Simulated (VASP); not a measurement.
# BaF2: single point with PBE

BaF2:

```xyz
3
Lattice="0.0000 3.1901 3.1901 3.1901 0.0000 3.1901 3.1901 3.1901 0.0000" Properties=species:S:1:pos:R:3 pbc="T T T"
Ba    0.0000    0.0000    0.0000
F     1.5950    1.5950    1.5950
F     4.7851    4.7851    4.7851
```

This cell differs from its parent crystal: strain +3.0%.

```
Program             : VASP 6.6.1
Task                : single point
Functional          : PBE
Potentials or basis : VASP PAW PBE potentials, release 64 (Ba_sv, F)
Cutoff              : 600 eV
k mesh              : 4 × 4 × 4
Occupations         : gaussian, width 0.01 eV
Spin                : no spin polarisation
```

```json
{
 "Pressure": "-2.3 GPa",
 "Band gap on the k mesh": "6.39 eV (least direct gap 6.43 eV)"
}
```

Levels at points of the mesh, in eV from the valence-band top:
```tsv
k point	band 9	band 10	band 11	band 12	band 13	band 14	band 15	band 16
(0.00, 0.00, 0.00)	-1.25	-0.04	-0.04	-0.04	6.39	8.85	8.85	10.71
(0.50, 0.00, 0.00)	-0.57	-0.33	-0.16	-0.16	8.60	8.82	8.82	9.44
(0.50, 0.50, 0.00)	-0.36	-0.26	-0.26	-0.06	7.07	8.57	10.14	11.26
```

It took 18 s on 1 thread of Intel(R) Xeon(R) 6975P-C (Granite Rapids), with other jobs on the host, peak memory 0.2 GiB.

Caveat: the k points lie up to 0.43 Å⁻¹ apart; the cell differs from its parent crystal (strain +3.0%); spin-orbit coupling is left out, which moves the levels of the heavy elements. A k mesh can miss the band edges.
